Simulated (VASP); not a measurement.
**Si: single point with revPBE**

The system is Si.

```
Si
1.0
     0.00000    2.70097    2.70097
     2.70097    0.00000    2.70097
     2.70097    2.70097    0.00000
Si
2
Direct
  0.75000 0.75000 0.75000
  0.50000 0.50000 0.50000
```

```json
{
  "Program": "VASP 6.6.1",
  "Task": "single point",
  "Functional": "revPBE",
  "Potentials or basis": "VASP PAW PBE potentials, release 64 (Si)",
  "Cutoff": "500 eV",
  "k mesh": "12 × 12 × 12",
  "Occupations": "gaussian, width 0.02 eV",
  "Spin": "no spin polarisation"
}
```

```json
{
 "Pressure": "4.6 GPa",
 "Band gap on the k mesh": "0.58 eV (least direct gap 2.57 eV)"
}
```

Levels at points of the mesh, in eV from the valence-band top:
```tsv
k point	band 1	band 2	band 3	band 4	band 5	band 6	band 7	band 8
(0.00, 0.00, 0.00)	-12.05	0.00	0.00	0.00	2.57	2.57	2.57	3.65
(0.50, 0.00, 0.00)	-9.68	-7.02	-1.21	-1.21	1.65	3.33	3.33	7.84
(0.50, 0.50, 0.00)	-7.85	-7.85	-2.89	-2.89	0.72	0.72	10.29	10.29
```

It took 23 s on 1 thread of Intel Xeon 8481C, with other jobs on the host, peak memory 0.16 GiB.

Caveat: the cell stands under pressure; the PAW data sets were made with another functional, which shifts forces and pressure a little. A k mesh can miss the band edges.
